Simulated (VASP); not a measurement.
Input of a VASP 6.6.1 run:

Contents of INCAR:

```
SYSTEM = KBr
ALGO = Normal
EDIFF = 1E-7
ENCUT = 520
GGA = PE
ISIF = 2
ISMEAR = 0
LASPH = .True.
LCHARG = .True.
LELF = .True.
LREAL = .False.
LVHAR = .True.
LWAVE = .False.
NBANDS = 15
NELM = 80
PREC = Accurate
SIGMA = 0.05
```

Contents of KPOINTS:

```
k-points
0
Gamma
  6 6 6
  0 0 0
```

The input POSCAR:

```
KBr
1.0
    0.0000000000      3.5805937500      3.2925000000
    3.5805937500      0.0000000000      3.2925000000
    3.5805937500      3.5805937500      0.0000000000
K Br
1 1
Direct
    0.0000000000      0.0000000000      0.0000000000
    0.5000000000      0.5000000000      0.5000000000
```

Potentials or basis: VASP PAW PBE potentials, release 64 (K_sv, Br).

Command:

```bash
$ cat potpaw_PBE.64/K_sv/POTCAR potpaw_PBE.64/Br/POTCAR > POTCAR
$ mpirun -np 1 vasp_std > vasp.out
```

Question: What does it give for the pressure?

Answer: -0.9 GPa.

Question: Estimate the band gap on the k mesh.

Answer: 4.04 eV.

Stress tensor (GPa, compression positive):
```
-1.39  0.00  0.00
 0.00 -1.39  0.00
 0.00  0.00 -0.05
```

Caveat: the cell differs from its parent crystal (strain +0.0875 x Voigt [1, 1, 0, 0, 0, 0]).

Run time: the PBE single point behind this (2 atoms in its input) needed 20 s (wall time) on one MPI rank of Intel Xeon 6975P-C (Granite Rapids). The host was shared with other jobs, which can slow a run.
